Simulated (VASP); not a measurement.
**MgHgO2: single point with PBE**

The system is MgHgO2.

```
Mg O Hg
1.0
     6.84023    0.00000    0.00000
     0.00000    6.84023    0.00000
     0.00000    0.00000    5.08749
Mg O Hg
4 8 4
Cartesian
  0.0364 -0.0324 0.0868
  -0.1247 3.4310 0.0759
  3.3350 -0.0327 0.0363
  3.3174 3.3855 0.0898
  -0.0998 1.6574 1.0992
  1.7207 0.0566 4.0743
  0.1605 5.0967 1.0715
  1.6262 3.3664 4.1416
  3.4690 1.6616 1.0106
  5.1898 -0.0245 4.0554
  3.4762 5.1469 1.0364
  5.0068 3.4201 4.1042
  1.7161 1.6756 2.4935
  1.7467 5.1544 2.5540
  5.0961 1.7454 2.5143
  5.1135 5.1275 2.5317
```

```yaml
Program: VASP 6.6.1
Task: single point
Functional: PBE
Potentials_or_basis: VASP PAW PBE potentials, release 64 (Mg, O, Hg)
Cutoff: 520 eV
k_mesh: 2 × 2 × 4
Occupations: fermi-dirac, width 0.039 eV
Spin: no spin polarisation
```

```yaml
Pressure: 1.6 GPa
Largest_force: 1.362 eV/Å
Band_gap_on_the_k_mesh: 0.06 eV
```

Forces in eV/Å, atoms in the order of the input:
```
Mg  -0.306  0.075 -0.636
Mg   0.340 -0.510 -0.458
Mg   1.242  0.171 -0.532
Mg   0.111  0.233 -0.550
O    0.727  0.350 -0.601
O   -0.368 -0.346  0.041
O   -0.908  0.096 -0.237
O   -0.119  0.125 -0.369
O   -0.652  0.068  0.041
O   -0.353 -0.036  0.286
O   -0.267 -0.455 -0.078
O    0.271 -0.035  0.015
Hg  -0.038  0.423  0.353
Hg   0.181 -0.291  0.982
Hg  -0.117 -0.013  1.267
Hg   0.257  0.145  0.476
```

Stress tensor (GPa, compression positive):
```
 2.61 -0.03  0.97
-0.03  0.71  0.09
 0.97  0.09  1.58
```

Levels at points of the mesh, in eV from the valence-band top:
```csv
k point,band 48,band 49,band 50,band 51,band 52,band 53,band 54,band 55,band 56,band 57
"(0.00, 0.00, 0.00)",-0.92,-0.40,-0.27,-0.04,0.00,0.06,3.33,3.51,4.64,4.75
"(0.50, 0.00, 0.00)",-0.91,-0.69,-0.58,-0.16,-0.04,1.66,1.78,3.71,3.95,4.69
"(0.00, 0.50, 0.00)",-0.70,-0.65,-0.57,-0.20,-0.10,1.65,1.70,3.66,3.86,5.15
"(0.50, 0.50, 0.00)",-1.08,-0.46,-0.44,-0.42,-0.38,2.38,2.41,2.48,2.71,6.47
"(0.00, 0.00, 0.50)",-0.66,-0.35,-0.28,-0.23,-0.10,2.16,2.73,2.97,4.12,4.97
"(0.50, 0.00, 0.50)",-0.67,-0.60,-0.50,-0.23,-0.11,2.41,2.55,3.73,3.99,5.48
"(0.00, 0.50, 0.50)",-0.66,-0.55,-0.50,-0.32,-0.25,2.38,2.45,3.80,4.03,5.56
"(0.50, 0.50, 0.50)",-0.87,-0.22,-0.18,-0.15,-0.13,2.93,2.96,3.03,3.29,6.51
```

Wall time 5 min on 1 thread of Intel(R) Xeon(R) Platinum 8124M CPU @ 3.00GHz (Skylake/Cascade Lake), on a shared host, peak memory 0.4 GiB.

Caveat: the k points lie up to 0.46 Å⁻¹ apart; the smearing spreads over this small gap; the atoms stand as in a frame of molecular dynamics; spin-orbit coupling is left out, which moves the levels of the heavy elements; forces of over 1 eV/Å act on the atoms, so gaps and moduli don't describe the material at rest.
